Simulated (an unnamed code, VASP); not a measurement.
## AlAs in VASP and in the unnamed code

```xyz
2
Lattice="0.0000 2.8305 2.8305 2.8305 0.0000 2.8305 2.8305 2.8305 0.0000" Properties=species:S:1:pos:R:3 pbc="T T T"
Al    0.0000    0.0000    0.0000
As    1.4152    1.4152    1.4152
```

Alike in both runs: task relaxation of cell and atoms; functional LDA; k mesh 8 × 8 × 8; occupations gaussian, width 0.02 eV; no spin polarisation.

|  | VASP | unnamed code |
| --- | --- | --- |
| version | VASP 6.6.1 | unnamed code |
| potentials or method | VASP PAW LDA potentials, release 64 (Al, As), cutoff 500 eV | scalar-relativistic, plane waves, PAW |
| valence electrons in the cell | 8 | 18 |

```tsv
	VASP	unnamed code	unnamed code less VASP
gap on the k mesh at the Fermi level, each at its own relaxed structure (eV)	1.32	1.32	+0.006
relaxed volume (Å³/atom)	22.40	22.29	-0.106
relaxed cell length with the largest relative difference (Å)	3.986	3.980	-0.0063
```

LDA's correlation is that of Perdew and Zunger in VASP and of Perdew and Wang (1992) in the unnamed code. VASP's potentials hold 8 valence electrons a cell and the unnamed code's 18, so a difference there can come from the potentials and not from the codes.

Cost of the runs:

|  | VASP | unnamed code |
| --- | --- | --- |
| wall time | not given | 7.8 s |
| run on | 1 core | 2 threads |
| processor | Intel Xeon Platinum 8559C (Emerald Rapids) | Intel Xeon at 2.3 GHz |
| launch command | `mpirun -np 1 vasp_std > vasp.out` | `dft run input.yaml --threads 2 --pin off --max-ram 6144MiB --backend cpu --events-out ev --progress --plain --runs-dir out` |

Each run was timed once on a host shared with other jobs, which can slow it. The unnamed code's time covers its whole relaxation, of 4 steps. The unnamed code was a development build. These times show the scale of the cost.
